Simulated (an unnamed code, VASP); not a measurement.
# Two plane-wave programs on Be3H2

Contents of INCAR:

```
SYSTEM = Be3H2
PREC     = Accurate       ! precision mode
ENCUT    = 600            ! plane-wave cutoff, eV
EDIFF    = 1E-6           ! SCF threshold, eV
ISMEAR   = 0              ! smearing method
SIGMA    = 0.1            ! smearing width, eV
LREAL    = .FALSE.        ! projectors in reciprocal space
LASPH    = .TRUE.         ! aspherical terms in the spheres
NELM     = 100            ! most SCF steps
ALGO     = Normal         ! electronic algorithm
ISIF     = 3              ! what is computed and relaxed
LWAVE    = .FALSE.        ! write WAVECAR
LCHARG   = .FALSE.        ! write CHGCAR
GGA      = PE             ! functional
IBRION   = 2              ! ionic algorithm
NSW      = 100            ! ionic steps
EDIFFG   = -0.01          ! ionic threshold
```

KPOINTS

```
Automatic mesh
0
G
  12 12 12
  0 0 0
```

Contents of POSCAR:

```
Be3H2
1.0
    0.0000000000      3.2102321776      4.1380434153
    1.8468481771      0.0000000000      4.1380434153
    1.8468481771      3.2102321776      0.0000000000
Be H
3 2
Direct
    0.1628803140      0.8371196860      0.1628803140
    0.8371196860      0.1628803140      0.8371196860
    0.5000000000      0.5000000000      0.5000000000
    0.8729069037      0.8729069037      0.1270930963
    0.1270930963      0.1270930963      0.8729069037
```

Input for the unnamed code:

```yaml
crystal:
  lattice:
    - [0.0, 3.2102321776, 4.1380434153]
    - [1.8468481771, 0.0, 4.1380434153]
    - [1.8468481771, 3.2102321776, 0.0]
  atoms:
    - { symbol: Be, position: [0.162880314, 0.837119686, 0.162880314] }
    - { symbol: Be, position: [0.837119686, 0.162880314, 0.837119686] }
    - { symbol: Be, position: [0.5, 0.5, 0.5] }
    - { symbol: H, position: [0.8729069037, 0.8729069037, 0.1270930963] }
    - { symbol: H, position: [0.1270930963, 0.1270930963, 0.8729069037] }
basis:
  ecutwfc: 420
kpoints:
  mp_grid: { grid: [12, 12, 12] }
hamiltonian:
  xc: pbe
scf:
  occupations: { method: gaussian, width: 0.1 }
output:
  forces: true
  stress: true
  eigenvalues: true
relax:
  adjacent_minimum: "off"
  f_tol: 0.01
  max_steps: 80
  cell: { stress_tol: 0.05 }
```

Alike in both runs: task relaxation of cell and atoms; functional PBE; k mesh 12 × 12 × 12; occupations gaussian, width 0.1 eV; no spin polarisation.

|  | VASP | unnamed code |
| --- | --- | --- |
| version | VASP 6.6.1 | unnamed code |
| potentials or method | VASP PAW PBE potentials, release 64 (Be, H) | scalar-relativistic, plane waves, PAW |
| plane-wave cutoff (eV) | 600 | 420 |
| valence electrons in the cell | 8 | 8 |

|  | VASP | unnamed code | unnamed code less VASP |
| --- | --- | --- | --- |
| gap on the k mesh at the Fermi level, each at its own relaxed structure (eV) | none | none | - |
| relaxed volume (Å³/atom) | 10.43 | 10.63 | +0.201 |
| relaxed length of the cell vector where the two differ most in proportion (Å) | 4.763 | 4.845 | +0.0817 |

A gap of «none» marks a metal or a gap that the smearing closes.

Cost of the runs:

- unnamed code: 50 s of wall time on 1 thread of an Intel Xeon 6975P-C (Granite Rapids), started by `dft run input.yaml --threads 1 --pin off --max-ram 2560MiB --backend cpu --events-out ev --progress --plain --runs-dir out`.

Each time is that of a single run on a shared host, so it is rough. The unnamed code's time covers its whole relaxation, of 11 steps. The unnamed code was a development build. These times show the scale of the cost.
